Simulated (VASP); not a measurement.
A run of VASP 6.6.1 is set up as follows.

File INCAR:

```
ALGO     = Normal         # electronic algorithm
EDIFF    = 1E-6           # SCF threshold, eV
ENCUT    = 600            # plane-wave cutoff, eV
GGA      = PE             # functional
GGA_COMPAT= False        
ISIF     = 2              # what is computed and relaxed
ISMEAR   = 0              # smearing method
ISPIN    = 2              # spin polarisation
LASPH    = True           # aspherical terms in the spheres
LCHARG   = False          # write CHGCAR
LMAXMIX  = 6              # l up to which the mixer works
LORBIT   = 11             # projections on sites
LREAL    = False          # projectors in reciprocal space
LWAVE    = False          # write WAVECAR
MAGMOM   = 0 1 0 0        # initial moments
NBANDS   = 28             # bands
NELM     = 200            # most SCF steps
PREC     = Accurate       # precision mode
SIGMA    = 0.15           # smearing width, eV
```

File KPOINTS:

```
k-points
0
Gamma
  5 5 2
```

Contents of POSCAR:

```
HoMoN2
1.0
    2.7611095139      0.0000000000      0.0000000000
    0.0000000000      2.7611095139      0.0000000000
    0.0000000000      0.0000000000      5.7240977633
Ho Mo N
1 1 2
Direct
    0.5000000000      0.5000000000      0.5000000000
    0.5000000000      0.5000000000      0.0000000000
    0.0000000000      0.0000000000      0.7799771684
    0.0000000000      0.0000000000      0.2200228316
```

Potentials or basis: VASP PAW PBE potentials, release 64 (Ho_3, Mo_sv, N), 4f in core.

Run with:

```bash
$ cat potpaw_PBE.64/Ho_3/POTCAR potpaw_PBE.64/Mo_sv/POTCAR potpaw_PBE.64/N/POTCAR > POTCAR
$ mpirun -np 1 vasp_std > vasp.out
```

Predict the pressure.

1.0 GPa.

Estimate the net moment.

0.00 μB per cell.

Forces in eV/Å, atoms in the order of the input:
```
Ho   0.000  0.000  0.000
Mo   0.000  0.000  0.000
N    0.000  0.000 -0.010
N    0.000  0.000  0.010
```

Caveat: the k points lie up to 0.55 Å⁻¹ apart; the magnetic or orbital state may not be the lowest; the moments typed at the start vanished in this run.

Cost: the PBE single point behind this (4 atoms in its input) took 16 s of wall time on one MPI rank of Intel Xeon 6975P-C (Granite Rapids). The host was shared with other jobs, which can slow a run.
